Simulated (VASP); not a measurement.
## Cu: relaxation of cell and atoms with PBE

The system is Cu.

```
CELL_PARAMETERS angstrom
0.00000 1.79096 1.79096
1.79096 0.00000 1.79096
1.79096 1.79096 0.00000
ATOMIC_POSITIONS crystal
Cu 0.00000 0.00000 0.00000
```

```json
{"Program": "VASP 6.6.1", "Task": "relaxation of cell and atoms", "Functional": "PBE", "Potentials or basis": "VASP PAW PBE potentials, release 64 (Cu)", "Cutoff": "600 eV", "k mesh": "20 × 20 × 20", "Occupations": "gaussian, width 0.3 eV", "Spin": "no spin polarisation", "Dipole correction": "no", "Further INCAR settings": "ALGO = Normal; EDIFF = 1e-07; IBRION = 2; EDIFFG = -0.002; NSW = 100; ISIF = 3"}
```

| Quantity | Value |
| --- | --- |
| Relaxed volume | 12.01 Å³/atom |
| Relaxed cell | a = 2.570 Å, b = 2.570 Å, c = 2.570 Å, α = 60.00°, β = 60.00°, γ = 60.00° |
| Space group after relaxing (to 0.1 Å) | Fm-3m (No. 225) |
| Energy gained by relaxing | 10.6 meV/atom |
| Ionic steps | 3 |
| Pressure after relaxing | 0.0 GPa |
| Band gap on the k mesh | zero (an odd number of electrons rules out a gap without spin polarisation) |

Step by step:
```csv
step,energy change (eV),largest force (eV/Å),pressure (GPa),volume (Å³)
1,0.0000,0.0000,6.83,11.49
2,-0.0073,0.0000,-3.30,12.32
3,-0.0106,0.0000,0.01,12.01
```

Final structure:
```xyz
1
Lattice="0.0000 1.8176 1.8176 1.8176 0.0000 1.8176 1.8176 1.8176 0.0000" Properties=species:S:1:pos:R:3 pbc="T T T"
Cu    0.0000    0.0000    0.0000
```

Levels at points of the mesh, in eV from the Fermi level:
```
           k point  band 4  band 5  band 6  band 7  band 8  band 9
(0.00, 0.00, 0.00)   -2.98   -2.18   -2.18   22.45   24.97   24.97
(0.50, 0.00, 0.00)   -1.63   -1.63   -0.96    3.67   20.95   21.80
(0.50, 0.50, 0.00)   -1.49   -1.49    1.50    6.99   12.95   12.95
```

Wall time 42 s on 1 thread of Intel(R) Xeon(R) Processor (Emerald Rapids), with other jobs on the host, peak memory 0.15 GiB.

Caveat: so wide a smearing shifts energies and pressures. PBE usually gives volumes a little too large and moduli too small.
